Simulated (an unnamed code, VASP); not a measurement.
**One calculation of MgO, two programs**

The input POSCAR:

```
MgO
1.0
    0.0000000000      2.1021674168      2.1021674168
    2.1959240836      0.0000000000      2.1021674168
    2.1959240836      2.1021674168      0.0000000000
Mg O
1 1
Direct
    0.0000000000      0.0000000000      0.0000000000
    0.5000000000      0.5000000000      0.5000000000
```

INCAR.step1

```
SYSTEM = MgO
ALGO = Normal ; EDIFF = 1E-5
ENCUT = 520 ; GGA = PE
ISIF = 2 ; ISMEAR = 0
LASPH = .True. ; LCHARG = .False.
LREAL = .False. ; LWAVE = .True.
NBANDS = 11 ; NELM = 80
PREC = Accurate ; SIGMA = 0.01
```

The input INCAR.step2:

```
SYSTEM = MgO
ALGO = Normal ; EDIFF = 1E-6
ENCUT = 520 ; GGA = PE
HFSCREEN = 0.2079 ; ISIF = 2
ISMEAR = 0 ; ISTART = 1
LASPH = .True. ; LCHARG = .False.
LHFCALC = .True. ; LREAL = .False.
LWAVE = .False. ; NBANDS = 11
NELM = 80 ; PREC = Accurate
PRECFOCK = Normal ; SIGMA = 0.01
```

The input KPOINTS:

```
k-points
0
Gamma
  8 8 8
  0 0 0
```

Input for the unnamed code:

```yaml
crystal:
  lattice:
    - [0.0, 2.1021674168, 2.1021674168]
    - [2.1959240836, 0.0, 2.1021674168]
    - [2.1959240836, 2.1021674168, 0.0]
  atoms:
    - { symbol: Mg, position: [0.0, 0.0, 0.0] }
    - { symbol: O, position: [0.5, 0.5, 0.5] }
kpoints:
  mp_grid: { grid: [8, 8, 8] }
  band_path:
    path:
      - [0.0, 0.0, 0.0]
      - [0.5, 0.0, 0.5]
      - [0.625, 0.25, 0.625]
      - [0.375, 0.375, 0.75]
      - [0.5, 0.5, 0.5]
      - [0.5, 0.25, 0.75]
    npoints: 1
hamiltonian:
  xc: hse06
scf:
  occupations: { method: fixed }
  n_extra_bands: 4
output:
  forces: true
  stress: true
  eigenvalues: true
```

Change from the starting cell: uniaxial_x strain +4.5%.

Alike in both runs: task single point; functional HSE06; k mesh 8 × 8 × 8; no spin polarisation.

|  | VASP | unnamed code |
| --- | --- | --- |
| version | VASP 6.6.1 | unnamed code |
| potentials or method | VASP PAW PBE potentials, release 64 (Mg, O) | plane waves, PAW |
| plane-wave cutoff (eV) | 520 | 420 |
| occupations | gaussian, width 0.01 eV | fixed |
| valence electrons in the cell | 8 | 16 |

```tsv
	VASP	unnamed code	unnamed code less VASP
gap on the k mesh at the Fermi level (eV)	5.95	6.00	+0.046
pressure (GPa)	-6.8	-6.4	+0.36
traceless stress, the component that is largest in VASP (GPa)	-4.26	-4.19	+0.066
```

VASP's potentials hold 8 valence electrons a cell and the unnamed code's 16, so a difference there can come from the potentials and not from the codes. The unnamed code's warnings: stress exchange threshold loose, stress scf threshold loose.
